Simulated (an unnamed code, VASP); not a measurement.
**TiAs in VASP and in the unnamed code**

```
Ti As
1.0
     3.58633    0.00000    0.00000
     0.00000    3.58633    0.00000
     0.00000    0.00000    2.80932
Ti As
1 1
Direct
  0.00000 0.00000 0.00000
  0.50000 0.50000 0.00000
```

Alike in both runs: functional BLYP; k mesh 8 × 8 × 9; occupations fermi-dirac, width 0.05 eV; no spin polarisation.

```csv
,VASP,unnamed code
version,VASP 6.6.1,unnamed code
potentials or method,"VASP PAW PBE potentials, release 64 (Ti_sv, As)",unnamed-code PAW
plane-wave cutoff (eV),500,420
valence electrons in the cell,17,27
task,single point,band structure
```

```csv
,VASP,unnamed code,unnamed code less VASP
gap on the k mesh at the Fermi level (eV),none,none,-
pressure (GPa),10.9,10.5,-0.41
"traceless stress, the component that is largest in VASP (GPa)",0.83,0.97,+0.145
```

VASP's potentials were made for PBE, not for BLYP. A gap of «none» marks a metal or a gap that the smearing closes. VASP's potentials hold 17 valence electrons a cell and the unnamed code's 27, so a difference there can come from the potentials and not from the codes.

Run times:

- unnamed code: 2.2 s of wall time on 2 threads of an Arm Neoverse V2, started by `dft run input.yaml --threads 2 --pin off --max-ram 5632MiB --backend cpu --events-out ev --progress --plain --runs-dir out`.

Each time is that of a single run on a host shared with other jobs, which can slow it. A run may also have computed things that aren't shown. The unnamed code was a development build.
